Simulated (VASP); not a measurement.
# Si16H2O in VASP: a series of runs

Si16H2O is run at these levels: PBE+D3(BJ); tasks: single point.

Everything below comes from runs of VASP 6.6.1. Logs are shortened: lines on timing, memory, paths and dates and some standing lists are left out, and cuts for length are marked.

## Step 1: The cell of the first run

The cell holds a slab with vacuum, 19 atoms: a = 7.667 Å, b = 5.422 Å, c = 23.750 Å, α = 90.00°, β = 90.00°, γ = 90.00°.

## Step 2: Single point, PBE+D3(BJ)

INCAR reads:

```
SYSTEM = Si16H2O
ALGO = Normal ; DIPOL = 0.5 0.5 0.486
EDIFF = 1E-7 ; ENCUT = 520
GGA = PE ; IDIPOL = 3
ISIF = 2 ; ISMEAR = 0
IVDW = 12 ; LASPH = .True.
LCHARG = .True. ; LDIPOL = .True.
LELF = .True. ; LREAL = Auto
LVACPOTAV = .True. ; LVHAR = .True.
LWAVE = .False. ; NBANDS = 51
NELM = 60 ; PREC = Accurate
SIGMA = 0.05
```

KPOINTS reads:

```
k-points
0
Gamma
  2 3 1
  0 0 0
```

POSCAR reads:

```
Si16H2O
1.0
    7.6671877233      0.0000000000      0.0000000000
    0.0000000000      5.4215204318      0.0000000000
    0.0000000000      0.0000000000     23.7503907925
Si O H
16 1 2
Direct
    0.2500000000      0.0000000000      0.3368365628
    0.7500000000      0.0000000000      0.3368365628
    0.5000000000      0.2500000000      0.3368365628
    0.0000000000      0.2500000000      0.3368365628
    0.5000000000      0.5000000000      0.4175424740
    0.0000000000      0.5000000000      0.4175424740
    0.7500000000      0.7500000000      0.4175424740
    0.2500000000      0.7500000000      0.4175424740
    0.7583093824     -0.0273588220      0.5031880656
    0.2449806799      0.0410512179      0.4920217151
   -0.0097282748      0.2687561016      0.5013209000
    0.5147099291      0.2323336572      0.4955527102
    0.0072958371      0.4764403517      0.5895342013
    0.5109486259      0.5361595913      0.5650082729
    0.2335128914      0.7069702210      0.5503431240
    0.7607460265      0.7624722480      0.5910141922
    0.4249339903      0.3470628588      0.6321117854
    0.2924312546      0.3572200546      0.6307705160
    0.4619298918      0.4311932231      0.6665205297
```

Potentials or basis: VASP PAW PBE potentials, release 64 (Si, O, H).

Command:

```console
cat potpaw_PBE.64/Si/POTCAR potpaw_PBE.64/O/POTCAR potpaw_PBE.64/H/POTCAR > POTCAR
mpirun -np 1 vasp_std > vasp.out
```

OUTCAR:

```text
SYSTEM = Si16H2O
   EDIFF = 1E-7
   ENCUT = 520
   GGA = PE
   ISIF = 2
   ISMEAR = 0
   IVDW = 12
   LASPH = .True.
   LREAL = Auto
   NELM = 60
   PREC = Accurate
 IVDW          = 12

 ion  position               nearest neighbor table
   1  0.250  0.000  0.337-   8 2.35   4 2.35   3 2.35
   2  0.750  0.000  0.337-   7 2.35   4 2.35   3 2.35
   3  0.500  0.250  0.337-   5 2.35   2 2.35   1 2.35
   4  0.000  0.250  0.337-   6 2.35   2 2.35   1 2.35
   5  0.500  0.500  0.418-   3 2.35   7 2.35   8 2.35  12 2.36
   6  0.000  0.500  0.418-   4 2.35   7 2.35   8 2.35  11 2.35
   7  0.750  0.750  0.418-   2 2.35   5 2.35   6 2.35   9 2.37
   8  0.250  0.750  0.418-   1 2.35   5 2.35   6 2.35  10 2.37
   9  0.758  0.973  0.503-  12 2.35   7 2.37  16 2.38  11 2.40
  10  0.245  0.041  0.492-  15 2.28  12 2.32  11 2.32   8 2.37
  11  0.990  0.269  0.501-  10 2.32   6 2.35  13 2.38   9 2.40
  12  0.515  0.232  0.496-  10 2.32  14 2.33   9 2.35   5 2.36
  13  0.007  0.476  0.590-  15 2.33  11 2.38  16 2.45
  14  0.511  0.536  0.565-  17 2.01  12 2.33  15 2.35  16 2.36
  15  0.234  0.707  0.550-  10 2.28  13 2.33  14 2.35
  16  0.761  0.762  0.591-  14 2.36   9 2.38  13 2.45
  17  0.425  0.347  0.632-  19 0.98  18 1.02  14 2.01
  18  0.292  0.357  0.631-  17 1.02
  19  0.462  0.431  0.667-  17 0.98

  LATTYP: Found a simple orthorhombic cell.
 ALAT       =     5.4215204318
 B/A-ratio  =     1.4142135624
 C/A-ratio  =     4.3807620189

  Lattice vectors:

 A1 = (   0.0000000000,  -5.4215204318,   0.0000000000)
 A2 = (   7.6671877233,   0.0000000000,   0.0000000000)
 A3 = (   0.0000000000,   0.0000000000,  23.7503907925)

Analysis of symmetry for initial positions (statically):
=====================================================================
 Subroutine PRICEL returns:
 Original cell was already a primitive cell.

 Routine SETGRP: Setting up the symmetry group for a
 simple orthorhombic supercell.

 Subroutine GETGRP returns: Found  1 space group operations
 (whereof  1 operations were pure point group operations)
 out of a pool of  8 trial point group operations.

The static configuration has the point symmetry C_1 .

Analysis of symmetry for dynamics (positions and initial velocities):
=====================================================================
 Subroutine PRICEL returns:
 Original cell was already a primitive cell.

 Routine SETGRP: Setting up the symmetry group for a
 simple orthorhombic supercell.

 Subroutine GETGRP returns: Found  1 space group operations
 (whereof  1 operations were pure point group operations)
 out of a pool of  8 trial point group operations.

The dynamic configuration has the point symmetry C_1 .

 Subroutine INISYM returns: Found  1 space group operations
 (whereof  1 operations are pure point group operations),
 and found     1 'primitive' translations

----------------------------------------------------------------------------------------

                                     Primitive cell

  volume of cell :     987.2518

  direct lattice vectors                    reciprocal lattice vectors
     7.667187723  0.000000000  0.000000000     0.130425918  0.000000000  0.000000000
     0.000000000  5.421520432  0.000000000     0.000000000  0.184450103  0.000000000
     0.000000000  0.000000000 23.750390792     0.000000000  0.000000000  0.042104570

  length of vectors
     7.667187723  5.421520432 23.750390792     0.130425918  0.184450103  0.042104570

  position of ions in fractional coordinates (direct lattice)
     0.250000000  0.000000000  0.336836563
     0.750000000  0.000000000  0.336836563
     0.500000000  0.250000000  0.336836563
     0.000000000  0.250000000  0.336836563
     0.500000000  0.500000000  0.417542474
     0.000000000  0.500000000  0.417542474
[... 11 lines left out ...]
     0.292431255  0.357220055  0.630770516
     0.461929892  0.431193223  0.666520530

  ion indices of the primitive-cell ions
   primitive index   ion index
                 1           1
                 2           2
                 3           3
                 4           4
                 5           5
                 6           6
[... 11 lines left out ...]
                18          18
                19          19

----------------------------------------------------------------------------------------

 KPOINTS: k-points

Automatic generation of k-mesh.
 Grid dimensions read from file:
 generate k-points for:    2    3    1

 Generating k-lattice:

  Cartesian coordinates                     Fractional coordinates (reciprocal lattice)
     0.065212959  0.000000000  0.000000000     0.500000000  0.000000000  0.000000000
     0.000000000  0.061483368  0.000000000     0.000000000  0.333333333  0.000000000
     0.000000000  0.000000000  0.042104570     0.000000000  0.000000000  1.000000000

  Length of vectors
     0.065212959  0.061483368  0.042104570

  Shift w.r.t. Gamma in fractional coordinates (k-lattice)
[... 47 lines left out ...]
   EFERMI_NEDOS =   21; number of points for ismear=-14 and -15
   IALGO  =     38    algorithm
   IMIX   =      4    mixing-type and parameters
     AMIX     =   0.40;   BMIX     =  1.00
     AMIX_MAG =   1.60;   BMIX_MAG =  1.00
  volume/ion in A,a.u.               =      51.96       350.65
  Fermi-wavevector in a.u.,A,eV,Ry     =   0.683979  1.292534  6.365184  0.467828
  Thomas-Fermi vector in A             =   1.763500
   LORBIT       =      0    0 simple, 1 ext, 2 COOP (PROOUT), +10 PAW based schemes
   GGA     = PE    functional components
   LHFCALC =     F    Hartree Fock is set to
   AEXX    =    0.0000 exact exchange contribution
   IVDW    =    12    specifies the selected vdW correction
   LEPSILON=     F    determine dielectric tensor
   LRPA    =     F    only Hartree local field effects (RPA)
 non-spin polarized calculation
 Gauss-broadening in eV      SIGMA  =   0.05
  energy-cutoff  :      520.00
  volume of cell :      987.25
 maximum number of plane-waves:     26626
 NGX is ok and might be reduce to    60

 dipolmoment           0.000000      0.000000      0.266476 electrons x Angstroem

 number of electron      72.0000004 magnetization

 dipolmoment           0.000000      0.000000     -0.326021 electrons x Angstroem

 Free energy of the ion-electron system (eV)
  ---------------------------------------------------
  ext. energy  EPLUGINS =         0.00000000
  ---------------------------------------------------
  free energy    TOTEN  =       -92.46373272 eV

  energy without entropy =      -92.44414832  energy(sigma->0) =      -92.45394052

 E-fermi :  -0.7761     XC(G=0):  -3.9424

 val. band max:       -0.8010189235   @ k =   0.0000   0.3333   0.0000
 cond. band min:      -0.7496322126   @ k =   0.0000   0.3333   0.0000
 fundamental gap:      0.0513867109
 Fermi energy:        -0.7760549974

 k-point     1 :       0.0000    0.0000    0.0000
  band No.  band energies     occupation
      1     -24.3678      2.00000
      2     -12.6521      2.00000
      3     -12.0510      2.00000
      4     -11.3131      2.00000
      5     -10.6840      2.00000
      6     -10.4642      2.00000
[... 40 lines left out ...]
     47       1.7587      0.00000
     48       2.1033      0.00000

 k-point     2 :       0.5000    0.0000    0.0000
  band No.  band energies     occupation
      1     -24.3678      2.00000
      2     -12.3528      2.00000
      3     -11.9689      2.00000
      4     -11.8734      2.00000
      5     -10.9464      2.00000
      6     -10.6469      2.00000
[... 40 lines left out ...]
     47       2.1304      0.00000
     48       2.3181      0.00000

 k-point     3 :       0.0000    0.3333    0.0000
  band No.  band energies     occupation
      1     -24.3675      2.00000
      2     -12.2631      2.00000
      3     -11.9629      2.00000
      4     -11.0515      2.00000
      5     -10.8007      2.00000
      6     -10.4198      2.00000
[... 40 lines left out ...]
     47       1.9183      0.00000
     48       2.1152      0.00000

 k-point     4 :       0.5000    0.3333    0.0000
  band No.  band energies     occupation
      1     -24.3675      2.00000
      2     -12.1587      2.00000
      3     -11.7065      2.00000
      4     -11.4558      2.00000
      5     -10.7730      2.00000
      6     -10.3989      2.00000
[... 40 lines left out ...]
     47       2.3838      0.00000
     48       2.6132      0.00000
 [bands above 48 left out]

------------------------ aborting loop because EDIFF is reached ----------------------------------------

 Edisp (eV)   -4.36710

 E8    (eV) :    -1.8527

  FORCE on cell =-STRESS in cart. coord.  units (eV):
  Direction    XX          YY          ZZ          XY          YZ          ZX
  --------------------------------------------------------------------------------------
  -------------------------------------------------------------------------------------
  Total      -3.43585    -4.78954    -1.10736    -1.45456    -0.09019     0.06756
  in kB      -5.57592    -7.77278    -1.79709    -2.36056    -0.14637     0.10964
  external pressure =       -5.05 kB  Pullay stress =        0.00 kB

 VOLUME and BASIS-vectors are now :
 -----------------------------------------------------------------------------
  energy-cutoff  :      520.00
  volume of cell :      987.25
      direct lattice vectors                 reciprocal lattice vectors
     7.667187723  0.000000000  0.000000000     0.130425918  0.000000000  0.000000000
     0.000000000  5.421520432  0.000000000     0.000000000  0.184450103  0.000000000
     0.000000000  0.000000000 23.750390792     0.000000000  0.000000000  0.042104570

 POSITION                                       TOTAL-FORCE (eV/Angst)
 -----------------------------------------------------------------------------------
      1.91680      0.00000      8.00000         0.026709      0.610226      0.021476
      5.75039      0.00000      8.00000         0.062139      0.496754      0.267304
      3.83359      1.35538      8.00000         0.032839     -0.529657      0.051745
      0.00000      1.35538      8.00000        -0.126201     -0.486534      0.216289
      3.83359      2.71076      9.91680         0.302139      0.091463     -0.161729
      0.00000      2.71076      9.91680        -0.295651      0.100824     -0.146246
[... 11 lines left out ...]
      2.24213      1.93668     14.98105        -0.059066     -0.020886     -0.021745
      3.54170      2.33772     15.83012         0.055193      0.028703      0.099281
 -----------------------------------------------------------------------------------
    total drift:                               -0.001859     -0.004592      0.014914

  FREE ENERGIE OF THE ION-ELECTRON SYSTEM (eV)
  ---------------------------------------------------
  free  energy   TOTEN  =       -96.8308288579 eV

  energy  without entropy=      -96.8112444645  energy(sigma->0) =      -96.82103666

 vacuum level on the upper side and lower side of the slab         2.682         4.101
```

Run time: 5.9 min. Hardware: 1 thread of Intel Xeon 6975P-C (Granite Rapids), shared host; peak memory 0.87 GiB.

What came out:

| Property | Result |
| --- | --- |
| Free energy | -96.8308 eV |
| Largest force | 0.611 eV/Å |
| Band gap on the k mesh | 0.05 eV |
| Dispersion energy per atom | -0.230 eV |

Forces on the atoms (eV/Å):
```
Si   0.027  0.610  0.021
Si   0.062  0.497  0.267
Si   0.033 -0.530  0.052
Si  -0.126 -0.487  0.216
Si   0.302  0.091 -0.162
Si  -0.296  0.101 -0.146
Si   0.123 -0.073 -0.170
Si  -0.123 -0.216 -0.058
Si  -0.012 -0.003 -0.004
Si   0.004 -0.013  0.008
Si   0.015  0.006 -0.001
Si  -0.005  0.006 -0.003
Si   0.013 -0.001 -0.004
Si  -0.016 -0.004 -0.003
Si  -0.003 -0.001 -0.013
Si  -0.003  0.004  0.005
O    0.008  0.004 -0.081
H   -0.059 -0.021 -0.022
H    0.055  0.029  0.099
```

## Step 3: Single point, PBE+D3(BJ)

This run uses another cell than the first one.

INCAR reads:

```
ALGO = Normal
DIPOL = 0.5 0.5 0.460
EDIFF = 1E-7
ENCUT = 520
GGA = PE
IDIPOL = 3
ISIF = 2
ISMEAR = 0
IVDW = 12
LASPH = T
LCHARG = T
LDIPOL = T
LELF = T
LREAL = Auto
LVACPOTAV = T
LVHAR = T
LWAVE = F
NBANDS = 51
NELM = 80
PREC = Accurate
SIGMA = 0.05
```

KPOINTS reads:

```
k-points
0
Gamma
  2 3 1
```

POSCAR reads:

```
Si16H2O
1.0
    7.6671877233      0.0000000000      0.0000000000
    0.0000000000      5.4215204318      0.0000000000
    0.0000000000      0.0000000000     25.1072907925
Si O H
16 1 2
Direct
    0.2500000000      0.0000000000      0.3186325464
    0.7500000000      0.0000000000      0.3186325464
    0.5000000000      0.2500000000      0.3186325464
    0.0000000000      0.2500000000      0.3186325464
    0.5000000000      0.5000000000      0.3949767823
    0.0000000000      0.5000000000      0.3949767823
    0.7500000000      0.7500000000      0.3949767823
    0.2500000000      0.7500000000      0.3949767823
    0.7483804932      0.0010824430      0.4717833171
    0.2486124426     -0.0122831442      0.4755408975
    0.0000085678      0.2443545936      0.4719601071
    0.4962753407      0.2412390012      0.4687599463
   -0.0005556989      0.5711595587      0.5317783496
    0.5048185786      0.5277144430      0.5378787582
    0.2545741794      0.7689890237      0.5572979900
    0.7444299570      0.7895418115      0.5536602411
    0.5433879109      0.2993522027      0.5975574984
    0.6166423630      0.3810064389      0.6242468255
    0.6103506608      0.1422330135      0.5868207927
```

Potentials or basis: VASP PAW PBE potentials, release 64 (Si, O, H).

Command:

```console
cat potpaw_PBE.64/Si/POTCAR potpaw_PBE.64/O/POTCAR potpaw_PBE.64/H/POTCAR > POTCAR
mpirun -np 1 vasp_std > vasp.out
```

Wall time 6.2 min (1 thread of Intel Xeon 6975P-C (Granite Rapids), shared host); peak memory 0.91 GiB.

It converged, with:

| Property | Result |
| --- | --- |
| Free energy | -97.1812 eV |
| Largest force | 0.689 eV/Å |
| Band gap on the k mesh | 0.04 eV (least direct gap 0.07 eV) |
| Dispersion energy per atom | -0.230 eV |

Forces on the atoms (eV/Å):
```
Si  -0.030  0.446  0.436
Si  -0.076  0.534  0.429
Si   0.073 -0.548  0.030
Si   0.028 -0.470 -0.084
Si  -0.064  0.190 -0.307
Si   0.091  0.045 -0.019
Si  -0.001 -0.159 -0.331
Si  -0.027 -0.041 -0.140
Si   0.003  0.002 -0.001
Si   0.000  0.000  0.001
Si  -0.001  0.001  0.000
Si  -0.002  0.002  0.002
Si   0.002  0.007 -0.003
Si  -0.008 -0.004  0.004
Si  -0.002 -0.005 -0.003
Si   0.004 -0.002 -0.009
O    0.001  0.036 -0.025
H    0.006  0.033  0.045
H    0.003 -0.069 -0.024
```

Levels at points of the mesh, in eV from the valence-band top:
```tsv
k point	band 33	band 34	band 35	band 36	band 37	band 38	band 39	band 40
(0.00, 0.00, 0.00)	-0.66	-0.38	-0.13	-0.03	0.04	0.36	0.69	1.00
(0.50, 0.00, 0.00)	-1.17	-0.79	-0.50	-0.48	0.29	0.65	1.28	1.79
```

## Step 4: Single point, PBE+D3(BJ)

This run uses another cell than the first one.

INCAR reads:

```
SYSTEM = Si16H2O
PREC = Accurate
ENCUT = 520
EDIFF = 1E-6
ISMEAR = 0
SIGMA = 0.05
LREAL = Auto
LASPH = .True.
NELM = 80
ALGO = Normal
ISIF = 2
LWAVE = .False.
LCHARG = .False.
LDIPOL = .True.
IDIPOL = 3
DIPOL = 0.5 0.5 0.456
GGA = PE
IVDW = 12
NBANDS = 51
```

KPOINTS reads:

```
regular mesh
0
Gamma
  2 3 1
  0 0 0
```

POSCAR reads:

```
Si16H2O
1.0
    7.6671877233      0.0000000000      0.0000000000
    0.0000000000      5.4215204318      0.0000000000
    0.0000000000      0.0000000000     25.3164907925
Si O H
16 1 2
Direct
    0.2500000000      0.0000000000      0.3159995619
    0.7500000000      0.0000000000      0.3159995619
    0.5000000000      0.2500000000      0.3159995619
    0.0000000000      0.2500000000      0.3159995619
    0.5000000000      0.5000000000      0.3917129357
    0.0000000000      0.5000000000      0.3917129357
    0.7500000000      0.7500000000      0.3917129357
    0.2500000000      0.7500000000      0.3917129357
    0.7511231914     -0.0122283191      0.4716155613
    0.2513300329      0.0011926914      0.4678501260
   -0.0002749492      0.2444090292      0.4680608455
    0.5034694362      0.2413260791      0.4649028610
    0.0004019863      0.5714050025      0.5273185008
    0.4948626545      0.5278630996      0.5334440081
    0.2552941950      0.7898430182      0.5490728192
    0.7452178138      0.7689313279      0.5526673947
    0.4568168988      0.2997618469      0.5926597352
    0.3910164322      0.1415471989      0.5820219587
    0.3831308428      0.3806317250      0.6190778927
```

Command:

```console
cat potpaw_PBE.64/Si/POTCAR potpaw_PBE.64/O/POTCAR potpaw_PBE.64/H/POTCAR > POTCAR
mpirun -np 1 vasp_std > vasp.out
```

Run time: 5.5 min. Hardware: 1 thread of Intel Xeon 6975P-C (Granite Rapids), shared host; peak memory 0.92 GiB.

It converged, with:

```yaml
Free_energy: -97.1809 eV
Largest_force: 0.691 eV/Å
Band_gap_on_the_k_mesh: 0.04 eV (least direct gap 0.07 eV)
Dispersion_energy_per_atom: -0.230 eV
```

Forces in eV/Å, atoms in the order of the input:
```
Si   0.077  0.532  0.435
Si   0.030  0.444  0.443
Si  -0.073 -0.547  0.036
Si  -0.028 -0.470 -0.078
Si   0.063  0.190 -0.309
Si  -0.093  0.046 -0.024
Si   0.027 -0.039 -0.143
Si   0.001 -0.161 -0.336
Si   0.000  0.002 -0.005
Si   0.000  0.001  0.000
Si   0.001  0.004 -0.001
Si  -0.001  0.003  0.002
Si  -0.003  0.005 -0.001
Si   0.011 -0.003  0.001
Si   0.005 -0.004 -0.007
Si   0.001 -0.003 -0.004
O    0.022 -0.004 -0.061
H   -0.008 -0.043 -0.015
H   -0.032  0.046  0.067
```

Levels at points of the mesh, in eV from the valence-band top:
| k point | band 34 | band 35 | band 36 | band 37 | band 38 | band 39 |
| --- | --- | --- | --- | --- | --- | --- |
| (0.00, 0.00, 0.00) | -0.38 | -0.13 | -0.03 | 0.04 | 0.36 | 0.69 |
| (0.50, 0.00, 0.00) | -0.79 | -0.50 | -0.48 | 0.29 | 0.65 | 1.28 |

## Step 5: Summary

```csv
cell,gap on the mesh (eV),largest force (eV/Å)
"a = 7.667, b = 5.422, c = 23.750 Å, 19 atoms, atomic positions A",0.05,0.61
"a = 7.667, b = 5.422, c = 25.107 Å, 19 atoms, atomic positions B",0.04,0.69
"a = 7.667, b = 5.422, c = 25.316 Å, 19 atoms, atomic positions C",0.04,0.69
```

Alike in all rows: task single point; level PBE+D3(BJ); potentials or basis VASP PAW PBE potentials, release 64 (Si, O, H); no spin polarisation; k mesh 2 × 3 × 1; cutoff (eV) 520; smearing gaussian 0.05 eV.

Total energies depend on the potentials used, so only differences within one code and one set of settings carry meaning.
